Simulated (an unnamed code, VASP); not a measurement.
**One calculation of TiS2, two programs**

```xyz
3
Lattice="3.4130 0.0000 0.0000 -1.7065 2.9557 0.0000 0.0000 0.0000 6.4679" Properties=species:S:1:pos:R:3 pbc="T T T"
Ti    0.0000    0.0000    0.0000
S     0.0000    1.9705    1.4206
S     1.7065    0.9852    5.0473
```

Alike in both runs: task single point; functional PBE; k mesh 12 × 12 × 6; non-collinear spin, spin-orbit coupling.

```csv
,VASP,unnamed code
version,VASP 6.6.1,unnamed code
potentials or method,"VASP PAW PBE potentials, release 64 (Ti_sv, S)","plane waves, PAW"
plane-wave cutoff (eV),500,420
occupations,tetrahedron,tetrahedron-uncorrected
valence electrons in the cell,24,24
```

|  | VASP | unnamed code | unnamed code less VASP |
| --- | --- | --- | --- |
| pressure (GPa) | 0.0 | 0.1 | +0.07 |
| traceless stress, the component that is largest in VASP (GPa) | -0.15 | -0.20 | -0.045 |
| rms of the force components (eV/Å) | 0.008 | 0.011 | +0.0031 |

Atom by atom the forces differ by 0.003 eV/Å (rms over components). The unnamed code's warnings: band table not solved further.

Time and hardware:

|  | VASP | unnamed code |
| --- | --- | --- |
| wall time | not given | 9 s |
| run on | 1 core | 4 threads |
| processor | Intel Xeon 6975P-C (Granite Rapids) | Arm Neoverse V2 |
| launch command | `mpirun -np 1 vasp_ncl > vasp.out` | `dft run input.yaml --threads 4 --pin off --max-ram 7168MiB --backend cpu --events-out ev --progress --plain --runs-dir out` |

Each time is that of a single run on a shared host, so it is rough. A time includes anything else that the run computed. The unnamed code was a development build.
